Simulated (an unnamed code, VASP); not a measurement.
One calculation of ZrO2, two programs

File POSCAR:

```
ZrO2
1.0
   -0.0907850110      2.5175464160      2.5175464160
    2.5175464160     -0.0907850110      2.5175464160
    2.5175464160      2.5175464160     -0.0907850110
Zr O
1 2
Direct
    0.0000000000      0.0000000000      0.0000000000
    0.2526660669      0.2526660669      0.2526660669
    0.7473339331      0.7473339331      0.7473339331
```

The input INCAR.step1:

```
SYSTEM = ZrO2
PREC     = Accurate       ! precision mode
ENCUT    = 660            ! plane-wave cutoff, eV
ISMEAR   = 0              ! smearing method
SIGMA    = 0.01           ! smearing width, eV
LREAL    = .False.        ! projectors in reciprocal space
LASPH    = .True.         ! aspherical terms in the spheres
NELM     = 120            ! most SCF steps
NBANDS   = 19             ! bands
GGA      = PE             ! functional
ALGO     = Normal         ! electronic algorithm
EDIFF    = 1E-5           ! SCF threshold, eV
LWAVE    = .True.         ! write WAVECAR
LCHARG   = .False.        ! write CHGCAR
GGA_COMPAT= .False.
```

INCAR.step2

```
SYSTEM = ZrO2
PREC     = Accurate       ! precision mode
ENCUT    = 660            ! plane-wave cutoff, eV
EDIFF    = 1E-6           ! SCF threshold, eV
ISMEAR   = 0              ! smearing method
SIGMA    = 0.01           ! smearing width, eV
LREAL    = .False.        ! projectors in reciprocal space
LASPH    = .True.         ! aspherical terms in the spheres
NELM     = 120            ! most SCF steps
ALGO     = Normal         ! electronic algorithm
ISIF     = 2              ! what is computed and relaxed
LWAVE    = .False.        ! write WAVECAR
LCHARG   = .True.         ! write CHGCAR
METAGGA  = R2SCAN         ! meta-GGA
LMIXTAU  = .True.       
LELF     = .True.         ! ELF
LVHAR    = .True.       
NBANDS   = 19             ! bands
ISTART   = 1            
GGA_COMPAT= .False.
```

File KPOINTS:

```
regular mesh
0
Gamma
  8 8 8
  0 0 0
```

Input for the unnamed code:

```yaml
crystal:
  lattice:
    - [-0.090785011, 2.517546416, 2.517546416]
    - [2.517546416, -0.090785011, 2.517546416]
    - [2.517546416, 2.517546416, -0.090785011]
  atoms:
    - { symbol: Zr, position: [0.0, 0.0, 0.0] }
    - { symbol: O, position: [0.2526660669, 0.2526660669, 0.2526660669] }
    - { symbol: O, position: [0.7473339331, 0.7473339331, 0.7473339331] }
kpoints:
  mp_grid: { grid: [8, 8, 8] }
  band_path:
    path:
      - [0.0, 0.0, 0.0]
      - [0.5, 0.0, 0.5]
      - [0.625, 0.25, 0.625]
      - [0.375, 0.375, 0.75]
      - [0.5, 0.5, 0.5]
      - [0.5, 0.25, 0.75]
    npoints: 1
hamiltonian:
  xc: r2scan
scf:
  occupations: { method: fixed }
  n_extra_bands: 4
output:
  forces: true
  stress: true
  eigenvalues: true
```

Change from the starting cell: epitaxial_111 strain +2.5%.

Alike in both runs: task single point; functional r2SCAN; k mesh 8 × 8 × 8; no spin polarisation.

```csv
,VASP,unnamed code
version,VASP 6.6.1,unnamed code
potentials or method,"VASP PAW PBE potentials, release 64 (Zr_sv, O)","plane waves, PAW"
plane-wave cutoff (eV),660,500
occupations,"gaussian, width 0.01 eV",fixed
valence electrons in the cell,24,24
```

```tsv
	VASP	unnamed code	unnamed code less VASP
gap on the k mesh at the Fermi level (eV)	3.82	3.84	+0.011
pressure (GPa)	-4.8	-4.8	+0.01
traceless stress, the component that is largest in VASP (GPa)	2.45	2.38	-0.075
rms of the force components (eV/Å)	0.005	0.000	-0.0053
```

VASP's potentials were made for PBE, not for r2SCAN. Atom by atom the forces differ by 0.005 eV/Å (rms over components).

Time and hardware:

|  | unnamed code | VASP |
| --- | --- | --- |
| wall time | 6.6 s | not given |
| run on | 2 threads | 1 core |
| processor | not recorded | Intel Xeon 8259CL |
| launch command | `dft run input.yaml --threads 2 --pin off --max-ram 2211MiB --backend cpu --events-out ev --progress --plain --runs-dir out` | `mpirun -np 1 vasp_std > vasp.out` |

Each run was timed once on a host shared with other jobs, which can slow it. A run may also have computed things that aren't shown. The unnamed code was a development build. These times show the scale of the cost.
